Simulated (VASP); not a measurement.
# KBr (I4/mmm) in VASP: notebook

KBr is run at these levels: PBE; tasks: single point.

Everything below comes from runs of VASP 6.6.1. Logs are shortened: lines on timing, memory, paths and dates and some standing lists are left out, and cuts for length are marked.

### Step 1. The cell of the first run

Symmetry: I4/mmm, No. 139, tetragonal system. Conventional cell: a = 5.006 Å, b = 5.006 Å, c = 6.585 Å, α = 90.00°, β = 90.00°, γ = 90.00°. K (site symmetry 4/mmm) has 6 Br at 3.29 to 3.54 Å within 4.3 Å. Br (site symmetry 4/mmm) has 6 K at 3.29 to 3.54 Å within 4.3 Å.

### Step 2. Single point, PBE (strain +0.0750 x Voigt [1, 1, 0, 0, 0, 0])

INCAR

```
ALGO     = Normal         # electronic algorithm
EDIFF    = 1E-6           # SCF threshold, eV
ENCUT    = 520            # plane-wave cutoff, eV
GGA      = PE             # functional
ISIF     = 2              # what is computed and relaxed
ISMEAR   = 0              # smearing method
LASPH    = True           # aspherical terms in the spheres
LCHARG   = False          # write CHGCAR
LREAL    = False          # projectors in reciprocal space
LWAVE    = False          # write WAVECAR
NBANDS   = 15             # bands
NELM     = 80             # most SCF steps
PREC     = Accurate       # precision mode
SIGMA    = 0.05           # smearing width, eV
```

KPOINTS

```
k-points
0
Gamma
  6 6 6
```

POSCAR

```
KBr
1.0
    0.0000000000      3.5394375000      3.2925000000
    3.5394375000      0.0000000000      3.2925000000
    3.5394375000      3.5394375000      0.0000000000
K Br
1 1
Direct
    0.0000000000      0.0000000000      0.0000000000
    0.5000000000      0.5000000000      0.5000000000
```

Potentials or basis: VASP PAW PBE potentials, release 64 (K_sv, Br).

Launch:

```
cat potpaw_PBE.64/K_sv/POTCAR potpaw_PBE.64/Br/POTCAR > POTCAR
mpirun -np 1 vasp_std > vasp.out
```

OUTCAR:

```text
EDIFF = 1E-6
   ENCUT = 520
   GGA = PE
   ISIF = 2
   ISMEAR = 0
   LASPH = True
   LREAL = False
   NELM = 80
   PREC = Accurate

 ion  position               nearest neighbor table
   1  0.000  0.000  0.000-   2 3.29   2 3.29
   2  0.500  0.500  0.500-   1 3.29   1 3.29

  LATTYP: Found a body centered tetragonal cell.
 ALAT       =     5.0055205157
 C/A-ratio  =     1.3155474999

  Lattice vectors:

 A1 = (   0.0000000000,  -3.5394375000,  -3.2925000000)
 A2 = (   0.0000000000,   3.5394375000,  -3.2925000000)
 A3 = (   3.5394375000,   0.0000000000,   3.2925000000)

Analysis of symmetry for initial positions (statically):
=====================================================================
 Subroutine PRICEL returns:
 Original cell was already a primitive cell.

 Routine SETGRP: Setting up the symmetry group for a
 body centered tetragonal supercell.

 Subroutine GETGRP returns: Found 16 space group operations
 (whereof 16 operations were pure point group operations)
 out of a pool of 16 trial point group operations.

The static configuration has the point symmetry D_4h.

Analysis of symmetry for dynamics (positions and initial velocities):
=====================================================================
 Subroutine PRICEL returns:
 Original cell was already a primitive cell.

 Routine SETGRP: Setting up the symmetry group for a
 body centered tetragonal supercell.

 Subroutine GETGRP returns: Found 16 space group operations
 (whereof 16 operations were pure point group operations)
 out of a pool of 16 trial point group operations.

The dynamic configuration has the point symmetry D_4h.

 Subroutine INISYM returns: Found 16 space group operations
 (whereof 16 operations are pure point group operations),
 and found     1 'primitive' translations

----------------------------------------------------------------------------------------

                                     Primitive cell

  volume of cell :      82.4944

  direct lattice vectors                    reciprocal lattice vectors
     0.000000000  3.539437500  3.292500000    -0.141265385  0.141265385  0.151860289
     3.539437500  0.000000000  3.292500000     0.141265385 -0.141265385  0.151860289
     3.539437500  3.539437500  0.000000000     0.141265385  0.141265385 -0.151860289

  length of vectors
     4.834063929  4.834063929  5.005520516     0.250944944  0.250944944  0.250944944

  position of ions in fractional coordinates (direct lattice)
     0.000000000  0.000000000  0.000000000
     0.500000000  0.500000000  0.500000000

  ion indices of the primitive-cell ions
   primitive index   ion index
                 1           1
                 2           2

----------------------------------------------------------------------------------------

 KPOINTS: k-points

Automatic generation of k-mesh.
 Grid dimensions read from file:
 generate k-points for:    6    6    6

 Generating k-lattice:

  Cartesian coordinates                     Fractional coordinates (reciprocal lattice)
    -0.023544231  0.023544231  0.025310048     0.166666667 -0.000000000  0.000000000
     0.023544231 -0.023544231  0.025310048    -0.000000000  0.166666667  0.000000000
     0.023544231  0.023544231 -0.025310048     0.000000000  0.000000000  0.166666667

  Length of vectors
     0.041824157  0.041824157  0.041824157

  Shift w.r.t. Gamma in fractional coordinates (k-lattice)
     0.000000000  0.000000000  0.000000000

 Subroutine IBZKPT returns following result:
 ===========================================

 Found     30 irreducible k-points:

 Following reciprocal coordinates:
            Coordinates               Weight
  0.000000  0.000000  0.000000      1.000000
  0.166667 -0.000000  0.000000      8.000000
  0.333333  0.000000  0.000000      8.000000
  0.500000  0.000000  0.000000      4.000000
  0.166667  0.166667  0.000000      2.000000
  0.333333  0.166667  0.000000      8.000000
[... 16 lines left out ...]
  0.333333  0.000000  0.333333      4.000000
  0.500000  0.000000  0.333333     16.000000
 [... further k-points ...]
   k-points           NKPTS =     30   k-points in BZ     NKDIM =     30   number of bands    NBANDS=     15
   number of dos      NEDOS =    301   number of ions     NIONS =      2
   total plane-waves  NPLWV =  51840
   dimension x,y,z NGX =    36 NGY =   36 NGZ =   40
   dimension x,y,z NGXF=    72 NGYF=   72 NGZF=   80
   ions per type =               1   1
   NGX,Y,Z   is equivalent  to a cutoff of  12.38, 12.38, 13.29 a.u.
   NGXF,Y,Z  is equivalent  to a cutoff of  24.76, 24.76, 26.57 a.u.
 SYSTEM =  unknown system
   PREC   = accura    normal or accurate (medium, high low for compatibility)
   ISTART =      0    job   : 0-new  1-cont  2-samecut
   ICHARG =      2    charge: 1-file 2-atom 10-const
   ISPIN  =      1    spin polarized calculation?
   LNONCOLLINEAR =      F non collinear calculations
   LSORBIT =      F    spin-orbit coupling
   LASPH  =      T    aspherical Exc in radial PAW
   ENCUT  =  520.0 eV  38.22 Ry    6.18 a.u.   8.99  8.99  9.31*2*pi/ulx,y,z
   NELM   =     80;   NELMIN=  2; NELMDL= -5     # of ELM steps
   EDIFF  = 0.1E-05   stopping-criterion for ELM
   LREAL  =      F    real-space projection
   EDIFFG = 0.1E-04   stopping-criterion for IOM
   NSW    =      0    number of steps for IOM
   IBRION =     -1    ionic relax: 0-MD 1-quasi-New 2-CG
   NFREE  =      0    steps in history (QN), initial steepest desc. (CG)
   ISIF   =      2    stress and relaxation
   ISYM   =      2    0-nonsym 1-usesym 2-fastsym
   POTIM  = 0.5000    time-step for ionic-motion
   TEBEG  =    0.0;   TEEND  =   0.0 temperature during run
   PSTRESS=    0.0 pullay stress
   NELECT =      16.0000    total number of electrons
   NUPDOWN=      -1.0000    fix difference up-down
   EMIN   =  10.00;   EMAX   =-10.00  energy-range for DOS
   EFERMI =   0.00;   METHOD = LEGACY
   ISMEAR =     0;   SIGMA  =   0.05  broadening in eV -4-tet -1-fermi 0-gaus
   EFERMI_NEDOS =   21; number of points for ismear=-14 and -15
   IALGO  =     38    algorithm
   IMIX   =      4    mixing-type and parameters
     AMIX     =   0.40;   BMIX     =  1.00
     AMIX_MAG =   1.60;   BMIX_MAG =  1.00
  volume/ion in A,a.u.               =      41.25       278.35
  Fermi-wavevector in a.u.,A,eV,Ry     =   0.947633  1.790766 12.218139  0.898008
  Thomas-Fermi vector in A             =   2.075745
   LORBIT       =      0    0 simple, 1 ext, 2 COOP (PROOUT), +10 PAW based schemes
   GGA     = PE    functional components
   LHFCALC =     F    Hartree Fock is set to
   AEXX    =    0.0000 exact exchange contribution
   IVDW    =     0    specifies the selected vdW correction
   LEPSILON=     F    determine dielectric tensor
   LRPA    =     F    only Hartree local field effects (RPA)
 non-spin polarized calculation
 Gauss-broadening in eV      SIGMA  =   0.05
  energy-cutoff  :      520.00
  volume of cell :       82.49
 maximum number of plane-waves:      2248
   NGX = 17   NGY = 17   NGZ = 19

 number of electron      15.9999998 magnetization

 Free energy of the ion-electron system (eV)
  ---------------------------------------------------
  ext. energy  EPLUGINS =         0.00000000
  ---------------------------------------------------
  free energy    TOTEN  =        -6.18654222 eV

  energy without entropy =       -6.18654222  energy(sigma->0) =       -6.18654222

 E-fermi :  -1.9173     XC(G=0):  -6.8304

 val. band max:       -2.2317116484   @ k =   0.0000   0.0000   0.0000
 cond. band min:       1.8591948847   @ k =   0.0000   0.0000   0.0000
 fundamental gap:      4.0909065331
 Fermi energy:        -1.9173135717

 k-point     1 :       0.0000    0.0000    0.0000
  band No.  band energies     occupation
      1     -30.3179      2.00000
      2     -14.3836      2.00000
      3     -13.7912      2.00000
      4     -13.7912      2.00000
      5     -13.7803      2.00000
      6      -2.2328      2.00000
      7      -2.2317      2.00000
      8      -2.2317      2.00000
      9       1.8592      0.00000
     10       5.1926      0.00000
     11       5.1926      0.00000
     12       5.5818      0.00000
     13       5.8978      0.00000
     14       6.2249      0.00000
     15       9.0169      0.00000

 k-point     2 :       0.1667   -0.0000    0.0000
  band No.  band energies     occupation
      1     -30.3172      2.00000
      2     -14.4390      2.00000
      3     -13.7932      2.00000
      4     -13.7880      2.00000
      5     -13.7157      2.00000
      6      -2.5205      2.00000
      7      -2.2961      2.00000
      8      -2.2956      2.00000
      9       2.4286      0.00000
     10       5.1349      0.00000
     11       5.4863      0.00000
     12       5.7386      0.00000
     13       6.1709      0.00000
     14       6.5318      0.00000
     15       9.7035      0.00000

 k-point     3 :       0.3333    0.0000    0.0000
  band No.  band energies     occupation
      1     -30.3159      2.00000
      2     -14.5262      2.00000
      3     -13.7972      2.00000
      4     -13.7887      2.00000
      5     -13.6024      2.00000
      6      -2.9801      2.00000
      7      -2.4178      2.00000
      8      -2.4169      2.00000
      9       3.5313      0.00000
     10       5.1744      0.00000
     11       6.2482      0.00000
     12       6.4441      0.00000
     13       6.8666      0.00000
     14       7.3072      0.00000
     15       8.4074      0.00000
[... 343 lines left out ...]
 k-point    23 :       0.3333    0.0000    0.3333
  band No.  band energies     occupation
      1     -30.3155      2.00000
      2     -14.3854      2.00000
      3     -13.8011      2.00000
      4     -13.7974      2.00000
      5     -13.7704      2.00000
      6      -2.8721      2.00000
      7      -2.4201      2.00000
      8      -2.3750      2.00000
      9       3.8000      0.00000
     10       4.0392      0.00000
     11       6.5748      0.00000
     12       6.6641      0.00000
     13       7.1624      0.00000
     14       7.3305      0.00000
     15       7.7934      0.00000

 k-point    24 :       0.5000    0.0000    0.3333
  band No.  band energies     occupation
      1     -30.3149      2.00000
      2     -14.3996      2.00000
      3     -13.8253      2.00000
      4     -13.8013      2.00000
      5     -13.7274      2.00000
      6      -2.8913      2.00000
      7      -2.5766      2.00000
      8      -2.4446      2.00000
      9       4.1212      0.00000
     10       4.6502      0.00000
     11       6.1022      0.00000
     12       6.9228      0.00000
     13       7.0555      0.00000
     14       7.7735      0.00000
     15       8.0521      0.00000

 [... further k-points ...]

------------------------ aborting loop because EDIFF is reached ----------------------------------------

  FORCE on cell =-STRESS in cart. coord.  units (eV):
  Direction    XX          YY          ZZ          XY          YZ          ZX
  --------------------------------------------------------------------------------------
  -------------------------------------------------------------------------------------
  Total       -0.6318743     -0.6318743      0.0341473      0.0000000     -0.0000000      0.0000000
  in kB      -12.2720471    -12.2720471      0.6631978      0.0000000     -0.0000000      0.0000000
  external PRESSURE =      -7.9602988 kB  Pullay stress =       0.0000000 kB

 VOLUME and BASIS-vectors are now :
 -----------------------------------------------------------------------------
  energy-cutoff  :      520.00
  volume of cell :       82.49
      direct lattice vectors                 reciprocal lattice vectors
     0.000000000  3.539437500  3.292500000    -0.141265385  0.141265385  0.151860289
     3.539437500  0.000000000  3.292500000     0.141265385 -0.141265385  0.151860289
     3.539437500  3.539437500  0.000000000     0.141265385  0.141265385 -0.151860289

 POSITION                                       TOTAL-FORCE (eV/Angst)
 -----------------------------------------------------------------------------------
      0.00000      0.00000      0.00000        -0.000000      0.000000     -0.000000
      3.53944      3.53944      3.29250         0.000000     -0.000000      0.000000
 -----------------------------------------------------------------------------------
    total drift:                                0.000000      0.000000      0.000000

  FREE ENERGIE OF THE ION-ELECTRON SYSTEM (eV)
  ---------------------------------------------------
  free  energy   TOTEN  =        -6.1865422154 eV

  energy  without entropy=       -6.1865422154  energy(sigma->0) =       -6.18654222
```

Wall time 15 s (1 thread of Intel Xeon 6975P-C (Granite Rapids), shared host); peak memory 0.22 GiB.

Results:

```yaml
Free_energy: -6.1865 eV
Pressure: -0.8 GPa
Band_gap_on_the_k_mesh: 4.09 eV
```

Caveat: the cell differs from its parent crystal (strain +0.0750 x Voigt [1, 1, 0, 0, 0, 0]).

### Step 3. Single point, PBE (strain +0.0875 x Voigt [1, 1, 0, 0, 0, 0])

INCAR

```
SYSTEM = KBr
ALGO = Normal
EDIFF = 1E-7
ENCUT = 520
GGA = PE
ISIF = 2
ISMEAR = 0
LASPH = .True.
LCHARG = .True.
LELF = .True.
LREAL = .False.
LVHAR = .True.
LWAVE = .False.
NBANDS = 15
NELM = 80
PREC = Accurate
SIGMA = 0.05
```

KPOINTS

```
k-points
0
Gamma
  6 6 6
  0 0 0
```

POSCAR

```
KBr
1.0
    0.0000000000      3.5805937500      3.2925000000
    3.5805937500      0.0000000000      3.2925000000
    3.5805937500      3.5805937500      0.0000000000
K Br
1 1
Direct
    0.0000000000      0.0000000000      0.0000000000
    0.5000000000      0.5000000000      0.5000000000
```

Potentials or basis: VASP PAW PBE potentials, release 64 (K_sv, Br).

Launch:

```
cat potpaw_PBE.64/K_sv/POTCAR potpaw_PBE.64/Br/POTCAR > POTCAR
mpirun -np 1 vasp_std > vasp.out
```

Wall time 20 s (1 thread of Intel Xeon 6975P-C (Granite Rapids), shared host); peak memory 0.23 GiB.

The run converged. Its results:

- Free energy: -6.1709 eV
- Pressure: -0.9 GPa
- Band gap on the k mesh: 4.04 eV

Stress tensor (GPa, compression positive):
```
-1.39  0.00  0.00
 0.00 -1.39  0.00
 0.00  0.00 -0.05
```

Levels at points of the mesh, in eV from the valence-band top:
| k point | band 4 | band 5 | band 6 | band 7 | band 8 | band 9 | band 10 | band 11 | band 12 | band 13 |
| --- | --- | --- | --- | --- | --- | --- | --- | --- | --- | --- |
| (0.00, 0.00, 0.00) | -11.61 | -11.60 | -0.01 | 0.00 | 0.00 | 4.04 | 7.39 | 7.39 | 7.83 | 8.08 |
| (0.50, 0.00, 0.00) | -11.61 | -11.37 | -0.91 | -0.24 | -0.23 | 6.24 | 7.57 | 9.25 | 9.28 | 9.36 |
| (0.50, 0.50, 0.00) | -11.64 | -11.64 | -0.61 | -0.28 | -0.28 | 5.91 | 6.76 | 8.96 | 9.14 | 9.19 |
| (0.50, 0.00, 0.50) | -11.62 | -11.62 | -0.67 | -0.24 | -0.17 | 6.03 | 6.58 | 8.48 | 9.00 | 9.16 |

Caveat: the cell differs from its parent crystal (strain +0.0875 x Voigt [1, 1, 0, 0, 0, 0]).

(Continued in part 2 of 2.)
